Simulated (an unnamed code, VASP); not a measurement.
## Zr: VASP beside the unnamed code

The input INCAR:

```
ALGO = Normal
EDIFF = 1E-7
ENCUT = 520
ISIF = 2
ISMEAR = -1
LASPH = True
LCHARG = False
LREAL = False
LWAVE = False
NBANDS = 19
NELM = 100
PREC = Accurate
SIGMA = 0.1
```

The input KPOINTS:

```
k-points
0
Gamma
  15 15 8
```

The input POSCAR:

```
Zr
1.0
    1.5717907934     -2.7224215131      0.0000000000
    1.5717907934      2.7224215131      0.0000000000
    0.0000000000      0.0000000000      5.0933176272
Zr
2
Direct
    0.6666666670      0.3333333330      0.2500000000
    0.3333333330      0.6666666670      0.7500000000
```

Input for the unnamed code:

```yaml
crystal:
  lattice:
    - [1.5717907934, -2.7224215131, 0.0]
    - [1.5717907934, 2.7224215131, 0.0]
    - [0.0, 0.0, 5.0933176272]
  atoms:
    - { symbol: Zr, position: [0.666666667, 0.333333333, 0.25] }
    - { symbol: Zr, position: [0.333333333, 0.666666667, 0.75] }
kpoints:
  mp_grid: { grid: [15, 15, 8] }
scf:
  occupations: { method: fermi_dirac, width: 0.1 }
hamiltonian:
  xc: lda
  pseudopotentials: { kind: all_electron, lapw: { basis_error: 0.001 } }
output:
  forces: true
  stress: true
  eigenvalues: true
```

Alike in both runs: task single point; functional LDA; k mesh 15 × 15 × 8; occupations fermi-dirac, width 0.1 eV; no spin polarisation.

```csv
,VASP,unnamed code
version,VASP 6.6.1,unnamed code
potentials or method,"VASP PAW LDA potentials, release 64 (Zr_sv), cutoff 520 eV","all-electron LAPW, scalar-relativistic"
```

|  | VASP | unnamed code | unnamed code less VASP |
| --- | --- | --- | --- |
| pressure (GPa) | 0.1 | 0.0 | -0.07 |
| traceless stress, the component that is largest in VASP (GPa) | 0.09 | 0.05 | -0.039 |

LDA's correlation is that of Perdew and Zunger in VASP and of Perdew and Wang (1992) in the unnamed code. The unnamed code ran all-electron here, and VASP with PAW potentials.

Time and hardware:

- unnamed code: 22 s of wall time on 1 thread of an Arm Neoverse V2, started by `dft run input.yaml --threads 1 --pin off --max-ram 3584MiB --backend cpu --events-out ev --progress --plain --runs-dir out`.

Each run was timed once on a shared host, so it is rough. A run may also have computed things that aren't shown. The unnamed code was a development build.
